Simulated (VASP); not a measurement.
A run of VASP 6.6.1 is set up as follows.

The input INCAR:

```
ALGO     = Normal         # electronic algorithm
EDIFF    = 1E-6           # SCF threshold, eV
ENCUT    = 520            # plane-wave cutoff, eV
GGA      = PE             # functional
GGA_COMPAT= F            
ISIF     = 2              # what is computed and relaxed
ISMEAR   = 0              # smearing method
ISPIN    = 2              # spin polarisation
LASPH    = T              # aspherical terms in the spheres
LCHARG   = F              # write CHGCAR
LORBIT   = 11             # projections on sites
LREAL    = F              # projectors in reciprocal space
LWAVE    = F              # write WAVECAR
MAGMOM   = 0 0 0 0 0 0 0 0 0 0 0 0 0 0 0 0 0 # initial moments
NBANDS   = 53             # bands
NELM     = 200            # most SCF steps
PREC     = Accurate       # precision mode
SIGMA    = 0.02           # smearing width, eV
```

Contents of KPOINTS:

```
k-points
0
Gamma
  2 2 2
```

The input POSCAR:

```
Si16O
1.0
    0.0000000000      5.4300000000      5.4300000000
    5.4300000000      0.0000000000      5.4300000000
    5.4300000000      5.4300000000      0.0000000000
Si O
16 1
Direct
   -0.0185854512      0.0232640884      0.0002683241
    0.1243046961      0.1351814917      0.1195067219
    0.0116057090     -0.0025718232      0.4938303867
    0.1101726519      0.1411686004      0.6244437385
    0.0038181400      0.5099494475     -0.0121144567
    0.0831745856      0.6488274401      0.1412917127
    0.0439290055      0.5044965930      0.4999940147
    0.1823622468      0.6241734807      0.6134370166
    0.4987901473      0.0053188766     -0.0053595764
    0.6060853591      0.1430249540      0.1235431860
    0.4796053407      0.0217530387      0.4971821363
    0.6359403315      0.1182587477      0.6202462247
    0.4536911602      0.5162924494      0.0265589319
    0.6280530387      0.6305033149      0.1135206262
    0.5546037753      0.4910258748      0.4851251381
    0.5743616943      0.6545852670      0.6564430939
    0.8083730203      0.6095336096      0.6610662063
```

Potentials or basis: VASP PAW PBE potentials, release 64 (Si, O).

Launch:

```console
$ cat potpaw_PBE.64/Si/POTCAR potpaw_PBE.64/O/POTCAR > POTCAR
$ mpirun -np 1 vasp_std > vasp.out
```

Q: What does it give for the pressure?

A: 4.4 GPa.

Q: Predict the band gap on the k mesh.

A: 0.49 eV.

Q: Predict the largest force.

A: 0.060 eV/Å.

Q: What does it give for the net moment?

A: 0.00 μB per cell.

Forces on the atoms (eV/Å):
```
Si   0.000 -0.004  0.004
Si   0.000 -0.002  0.003
Si  -0.001  0.001  0.003
Si  -0.008  0.003  0.009
Si   0.002 -0.003  0.001
Si   0.005  0.000 -0.002
Si  -0.046  0.024  0.029
Si  -0.001 -0.005 -0.003
Si   0.001 -0.001  0.000
Si   0.003 -0.003  0.004
Si  -0.008  0.006  0.001
Si   0.000  0.002  0.002
Si   0.004 -0.005  0.000
Si   0.001 -0.001  0.000
Si   0.007 -0.002 -0.002
Si   0.019 -0.036 -0.036
O    0.023  0.027 -0.012
```

Caveat: the k points lie up to 0.50 Å⁻¹ apart.

The PBE single point behind this (17 atoms in its input) took 12 min (wall time) on one MPI rank of virtual AMD Turin. The host was shared with other jobs.
